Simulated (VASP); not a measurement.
Ti2NiSb3, 6 atoms in the cell. It takes space group P-4m2 (No. 115, tetragonal). The conventional cell has a = 3.961 Å, b = 3.961 Å, c = 8.727 Å, α = 90.00°, β = 90.00°, γ = 90.00°. Within 4.0 Å of Sb (site symmetry 2mm) lie 5 Ti at 2.98 to 3.04 Å and 10 Sb at 3.46 to 3.96 Å and 2 Ni at 3.89 Å. Within 3.7 Å of Sb (site symmetry -4m2) lie 4 Ni at 2.80 Å and 4 Ti at 3.07 Å. Within 4.0 Å of Ti (site symmetry 2mm) lie 7 Sb at 2.98 to 3.07 Å and 2 Ni at 3.07 Å and 4 Ti at 3.96 Å. Within 3.7 Å of Ni (site symmetry -4m2) lie 4 Sb at 2.80 Å and 4 Ti at 3.07 Å. 

- Program: VASP 6.6.1
- Task: single point
- Functional: PBE
- Potentials or basis: VASP PAW PBE potentials, release 64 (Sb, Ti_sv, Ni)
- Cutoff: 520 eV
- k mesh: 9 × 9 × 4
- Occupations: methfessel-paxton, width 0.1122 eV
- Spin: no spin polarisation
- Dipole correction: no
- k mesh for the DOS: 14 × 14 × 6
- Occupations for the DOS: tetrahedron
- Further INCAR settings: ALGO = Normal; EDIFF = 1e-06

Potentials or basis: VASP PAW PBE potentials, release 64 (Sb, Ti_sv, Ni).

Run with:

```console
$ cat potpaw_PBE.64/Sb/POTCAR potpaw_PBE.64/Ti_sv/POTCAR potpaw_PBE.64/Ni/POTCAR > POTCAR
$ cp INCAR.step1 INCAR
$ cp KPOINTS.step1 KPOINTS
$ mpirun -np 1 vasp_std > vasp.out
$ cp INCAR.step2 INCAR
$ cp KPOINTS.step2 KPOINTS
$ mpirun -np 1 vasp_std > vasp.out
```

Hardware: 1 thread of Intel Xeon 8481C, with other jobs on the host.

**Question.** How long does it take, and how much memory?

**Answer.** Wall time 14 min on 1 thread of Intel Xeon 8481C (shared host), peak memory 0.67 GiB. Counts: k points 144.
